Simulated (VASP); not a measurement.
CoPtO2, 4 atoms in the cell. It takes space group R-3m (No. 166, trigonal). Conventional cell: a = 2.884 Å, b = 2.884 Å, c = 18.059 Å, α = 90.00°, β = 90.00°, γ = 120.00°. Co (site symmetry -3m) has 6 O at 1.93 Å within 2.6 Å. Pt (site symmetry -3m) has 2 O at 2.03 Å within 2.7 Å. O (site symmetry 3m) has 3 Co at 1.93 Å and 1 Pt at 2.03 Å and 3 O at 2.57 Å within 2.6 Å. 

- Program: VASP 6.6.1
- Task: relaxation of shape and atoms at fixed volume
- Functional: r2SCAN
- Potentials or basis: VASP PAW PBE potentials, release 64 (Co, Pt, O)
- Cutoff: 600 eV
- k mesh: 18 × 18 × 18
- Occupations: gaussian, width 0.1 eV
- Spin: no spin polarisation
- Dipole correction: no
- Further INCAR settings: ALGO = Normal; EDIFF = 1e-07; IBRION = 2; EDIFFG = -0.01; NSW = 50; ISIF = 4

Potentials or basis: VASP PAW PBE potentials, release 64 (Co, Pt, O).

Command:

```bash
$ cat potpaw_PBE.64/Co/POTCAR potpaw_PBE.64/Pt/POTCAR potpaw_PBE.64/O/POTCAR > POTCAR
$ cp INCAR.step1 INCAR
$ mpirun -np 4 vasp_std > vasp.out
$ cp INCAR.step2 INCAR
$ mpirun -np 4 vasp_std > vasp.out
```

Hardware: 4 MPI ranks on Intel(R) Xeon(R) Platinum 8488C (Sapphire Rapids), with other jobs on the host.

Q: Estimate the wall time of this run.

A: Run time: 110 min on 4 MPI ranks on Intel(R) Xeon(R) Platinum 8488C (Sapphire Rapids), on a shared host, peak memory 0.99 GiB a rank. Counts: k points 580, ion steps 5.
